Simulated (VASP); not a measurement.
# LaO in VASP: single point with PBE

Aim: the single point of LaO with PBE.

Everything below comes from runs of VASP 6.6.1. Logs are shortened: lines on timing, memory, paths and dates and some standing lists are left out, and cuts for length are marked.

**1. The cell of the first run**

The cell holds a slab with vacuum, 4 atoms: a = 3.952 Å, b = 3.952 Å, c = 20.310 Å, α = 90.00°, β = 90.00°, γ = 120.00°.

**2. Single point, PBE**

INCAR reads:

```
PREC     = Accurate       # precision mode
ENCUT    = 520            # plane-wave cutoff, eV
EDIFF    = 1E-6           # SCF threshold, eV
ISMEAR   = 0              # smearing method
SIGMA    = 0.05           # smearing width, eV
LREAL    = False          # projectors in reciprocal space
LASPH    = True           # aspherical terms in the spheres
NELM     = 200            # most SCF steps
ALGO     = Normal         # electronic algorithm
ISIF     = 2              # what is computed and relaxed
LWAVE    = False          # write WAVECAR
LCHARG   = False          # write CHGCAR
LDIPOL   = True         
IDIPOL   = 3            
DIPOL    = 0.5 0.5 0.390
GGA      = PE             # functional
NBANDS   = 25             # bands
GGA_COMPAT= False        
LMAXMIX  = 6              # l up to which the mixer works
NELMDL   = -8
```

KPOINTS reads:

```
regular mesh
0
Gamma
  12 12 1
```

POSCAR reads:

```
LaO
1.0
    3.9524619559      0.0000000000      0.0000000000
   -1.9762309780      3.4229324613      0.0000000000
    0.0000000000      0.0000000000     20.3104678967
O La
2 2
Direct
    0.3333333333      0.6666666667      0.3109820064
    0.0000000000      0.0000000000      0.4202460919
    0.6666666667      0.3333333333      0.3417276965
    0.3333333333      0.6666666667      0.4861949633
```

Potentials or basis: VASP PAW PBE potentials, release 64 (O, La).

Command:

```console
$ cat potpaw_PBE.64/O/POTCAR potpaw_PBE.64/La/POTCAR > POTCAR
$ mpirun -np 1 vasp_std > vasp.out
```

OUTCAR:

```text
PREC = Accurate
   ENCUT = 520
   EDIFF = 1E-6
   ISMEAR = 0
   LREAL = False
   LASPH = True
   NELM = 200
   ISIF = 2
   GGA = PE
   NELMDL = -8

 ion  position               nearest neighbor table
   1  0.333  0.667  0.311-   3 2.37   3 2.37   3 2.37
   2  0.000  0.000  0.420-   4 2.65   4 2.65   4 2.65   3 2.78   3 2.78   3 2.78
   3  0.667  0.333  0.342-   1 2.37   1 2.37   1 2.37   2 2.78   2 2.78   2 2.78
   4  0.333  0.667  0.486-   2 2.65   2 2.65   2 2.65

  LATTYP: Found a hexagonal cell.
 ALAT       =     3.9524619559
 C/A-ratio  =     5.1386877656

  Lattice vectors:

 A1 = (   3.9524619559,   0.0000000000,   0.0000000000)
 A2 = (  -1.9762309780,   3.4229324613,   0.0000000000)
 A3 = (   0.0000000000,   0.0000000000,  20.3104678967)

Analysis of symmetry for initial positions (statically):
=====================================================================
 Subroutine PRICEL returns:
 Original cell was already a primitive cell.

 Routine SETGRP: Setting up the symmetry group for a
 hexagonal supercell.

 Subroutine GETGRP returns: Found  6 space group operations
 (whereof  6 operations were pure point group operations)
 out of a pool of 24 trial point group operations.

The static configuration has the point symmetry C_3v.

Analysis of symmetry for dynamics (positions and initial velocities):
=====================================================================
 Subroutine PRICEL returns:
 Original cell was already a primitive cell.

 Routine SETGRP: Setting up the symmetry group for a
 hexagonal supercell.

 Subroutine GETGRP returns: Found  6 space group operations
 (whereof  6 operations were pure point group operations)
 out of a pool of 24 trial point group operations.

The dynamic configuration has the point symmetry C_3v.

 Subroutine INISYM returns: Found  6 space group operations
 (whereof  6 operations are pure point group operations),
 and found     1 'primitive' translations

----------------------------------------------------------------------------------------

                                     Primitive cell

  volume of cell :     274.7805

  direct lattice vectors                    reciprocal lattice vectors
     3.952461956  0.000000000  0.000000000     0.253006863  0.146073580  0.000000000
    -1.976230978  3.422932461  0.000000000     0.000000000  0.292147161  0.000000000
     0.000000000  0.000000000 20.310467897     0.000000000  0.000000000  0.049235695

  length of vectors
     3.952461956  3.952461956 20.310467897     0.292147161  0.292147161  0.049235695

  position of ions in fractional coordinates (direct lattice)
[... 86 lines left out ...]
   TEBEG  =    0.0;   TEEND  =   0.0 temperature during run
   PSTRESS=    0.0 pullay stress
   NELECT =      34.0000    total number of electrons
   NUPDOWN=      -1.0000    fix difference up-down
   EMIN   =  10.00;   EMAX   =-10.00  energy-range for DOS
   EFERMI =   0.00;   METHOD = LEGACY
   ISMEAR =     0;   SIGMA  =   0.05  broadening in eV -4-tet -1-fermi 0-gaus
   EFERMI_NEDOS =   21; number of points for ismear=-14 and -15
   IALGO  =     38    algorithm
   IMIX   =      4    mixing-type and parameters
     AMIX     =   0.40;   BMIX     =  1.00
     AMIX_MAG =   1.60;   BMIX_MAG =  1.00
  volume/ion in A,a.u.               =      68.70       463.58
  Fermi-wavevector in a.u.,A,eV,Ry     =   0.815779  1.541599  9.054613  0.665495
  Thomas-Fermi vector in A             =   1.925928
   LORBIT       =      0    0 simple, 1 ext, 2 COOP (PROOUT), +10 PAW based schemes
   GGA     = PE    functional components
   LHFCALC =     F    Hartree Fock is set to
   AEXX    =    0.0000 exact exchange contribution
   IVDW    =     0    specifies the selected vdW correction
   LEPSILON=     F    determine dielectric tensor
   LRPA    =     F    only Hartree local field effects (RPA)
 non-spin polarized calculation
 Gauss-broadening in eV      SIGMA  =   0.05
  energy-cutoff  :      520.00
  volume of cell :      274.78
 maximum number of plane-waves:      7485
 NGX is ok and might be reduce to    30
   NGX = 15   NGY = 15   NGZ = 75

 dipolmoment           0.000000      0.000000     -0.007362 electrons x Angstroem

 number of electron      33.9999989 magnetization

 dipolmoment           0.000000      0.000000      0.053188 electrons x Angstroem

 Free energy of the ion-electron system (eV)
  ---------------------------------------------------
  ext. energy  EPLUGINS =         0.00000000
  ---------------------------------------------------
  free energy    TOTEN  =       -29.30715501 eV

  energy without entropy =      -29.30035675  energy(sigma->0) =      -29.30375588

 E-fermi :   0.5523     XC(G=0):  -3.8252

 val. band max:        0.5281845468   @ k =   0.2500   0.2500   0.0000
 cond. band min:       0.5604172934   @ k =   0.1667   0.1667   0.0000
 fundamental gap:      0.0322327465
 Fermi energy:         0.5522671937

 k-point     1 :       0.0000    0.0000    0.0000
  band No.  band energies     occupation
      1     -32.9212      2.00000
      2     -32.3063      2.00000
      3     -18.5560      2.00000
      4     -17.8729      2.00000
      5     -16.2326      2.00000
      6     -16.2326      2.00000
[... 521 lines left out ...]
     24       2.0992      0.00000
     25       2.1521      0.00000

------------------------ aborting loop because EDIFF is reached ----------------------------------------

 vacuum level on the upper side and lower side of the slab       (xc-potential included)         0.103        -0.579

  FORCE on cell =-STRESS in cart. coord.  units (eV):
  Direction    XX          YY          ZZ          XY          YZ          ZX
  --------------------------------------------------------------------------------------
  -------------------------------------------------------------------------------------
  Total       -4.8838605     -4.8838605     -0.5729262      0.0000000      0.0000000     -0.0000000
  in kB      -28.4765829    -28.4765829     -3.3405911      0.0000000      0.0000000     -0.0000000
  external PRESSURE =     -20.0979190 kB  Pullay stress =       0.0000000 kB

 VOLUME and BASIS-vectors are now :
 -----------------------------------------------------------------------------
  energy-cutoff  :      520.00
  volume of cell :      274.78
      direct lattice vectors                 reciprocal lattice vectors
     3.952461956  0.000000000  0.000000000     0.253006863  0.146073580  0.000000000
    -1.976230978  3.422932461  0.000000000     0.000000000  0.292147161  0.000000000
     0.000000000  0.000000000 20.310467897     0.000000000  0.000000000  0.049235695

 POSITION                                       TOTAL-FORCE (eV/Angst)
 -----------------------------------------------------------------------------------
     -0.00000      2.28195      6.31619         0.000000      0.000000      0.141493
      0.00000      0.00000      8.53539         0.000000     -0.000000     -0.197613
      1.97623      1.14098      6.94065         0.000000     -0.000000      0.097404
     -0.00000      2.28195      9.87485        -0.000000      0.000000     -0.041284
 -----------------------------------------------------------------------------------
    total drift:                                0.000000     -0.000000     -0.002297

  FREE ENERGIE OF THE ION-ELECTRON SYSTEM (eV)
  ---------------------------------------------------
  free  energy   TOTEN  =       -29.3071550134 eV

  energy  without entropy=      -29.3003567484  energy(sigma->0) =      -29.30375588

 vacuum level on the upper side and lower side of the slab         3.657         2.966
```

OSZICAR:

```text
N       E                     dE             d eps       ncg     rms          rms(c)
DAV:   1     0.513819622074E+03    0.51382E+03   -0.12126E+04   950   0.136E+03
DAV:   2     0.147500523466E+03   -0.36632E+03   -0.33287E+03  1517   0.273E+02
DAV:   3    -0.144267565444E+02   -0.16193E+03   -0.15717E+03  1407   0.227E+02
[... 18 lines left out ...]
DAV:  22    -0.293069240348E+02   -0.13785E-03   -0.28902E-05  1428   0.266E-02    0.679E-03
DAV:  23    -0.293070337189E+02   -0.10968E-03   -0.24521E-05  1284   0.242E-02    0.308E-03
DAV:  24    -0.293071135526E+02   -0.79834E-04   -0.18386E-05  1332   0.163E-02    0.186E-03
DAV:  25    -0.293071497833E+02   -0.36231E-04   -0.83491E-06  1332   0.135E-02    0.196E-03
DAV:  26    -0.293071543402E+02   -0.45570E-05   -0.84514E-07  1004   0.935E-03    0.946E-04
DAV:  27    -0.293071550134E+02   -0.67318E-06   -0.46253E-07   964   0.736E-03
   1 F= -.29307155E+02 E0= -.29303756E+02  d E =-.679827E-02
```

It took 5.2 min on 1 thread of Intel Xeon (Emerald Rapids), shared host; peak memory 0.44 GiB.

What came out:

```yaml
Free_energy: -29.3072 eV
Largest_force: 0.198 eV/Å
Band_gap_on_the_k_mesh: zero (bands 17 and 18 overlap by 0.21 eV)
```

Forces on the atoms (eV/Å):
```
O    0.000  0.000  0.141
O    0.000  0.000 -0.198
La   0.000  0.000  0.097
La   0.000  0.000 -0.041
```

Caveat: spin-orbit coupling is left out, which moves the levels of the heavy elements.

The gap in the log of VASP goes by the Fermi energy; the results here count the filled bands.